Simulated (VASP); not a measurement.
Wanted: the native input for a VASP 6.6.1 run.

| Property | Result |
| --- | --- |
| Task | single point |
| Functional | PBEsol |
| Potentials or basis | VASP PAW PBE potentials, release 64 (Y_sv, Cu, F) |
| Cutoff | 600 eV |
| k mesh | 6 × 6 × 6 |
| Occupations | fermi-dirac, width 0.05 eV |
| Spin | no spin polarisation |
| Dipole correction | no |
| Further INCAR settings | ALGO = Normal; EDIFF = 1e-06; NBANDS = 34 |

The structure of YCuF4 lies in POSCAR:

```
YCuF4
1.0
   -2.8143244043      2.5749654844      2.5783804315
    2.8162182738     -2.5722468749      2.5816123320
    2.8158595356      2.5727715586     -2.5813771822
Y Cu F
1 1 4
Direct
   -0.0523659622     -0.0518105304      0.0007963921
    0.9475068959      0.4481029597      0.5007879362
   -0.0004153651      0.4385674112      0.9592282103
    0.4797238979      0.0416220645      0.0424460665
    0.8960653905      0.8548810865      0.4394396919
    0.4158006859      0.4579788171      0.5623095882
```

These files were run (other wordings do the same):

INCAR

```
SYSTEM = YCuF4
  PREC = Accurate
  ENCUT = 600
  EDIFF = 1E-6
  ISMEAR = -1
  SIGMA = 0.05
  LREAL = .FALSE.
  LASPH = .TRUE.
  NELM = 120
  ALGO = Normal
  ISIF = 2
  LWAVE = .FALSE.
  LCHARG = .FALSE.
  GGA = PS
  NBANDS = 34
  GGA_COMPAT = .FALSE.
```

KPOINTS

```
Automatic mesh
0
G
  6 6 6
  0 0 0
```

Potentials or basis: VASP PAW PBE potentials, release 64 (Y_sv, Cu, F).

Command:

```sh
$ cat potpaw_PBE.64/Y_sv/POTCAR potpaw_PBE.64/Cu/POTCAR potpaw_PBE.64/F/POTCAR > POTCAR
$ mpirun -np 1 vasp_std > vasp.out
```

Results of the run:

```
Pressure               : -0.1 GPa
Largest force          : 0.029 eV/Å
Band gap on the k mesh : 1.16 eV (least direct gap 1.81 eV)
```

Caveat: the PAW data sets were made with another functional, which shifts forces and pressure a little.

It took 7.9 min on 1 thread of Oxide Virtual Turin-like Processor, with other jobs on the host, peak memory 0.47 GiB.
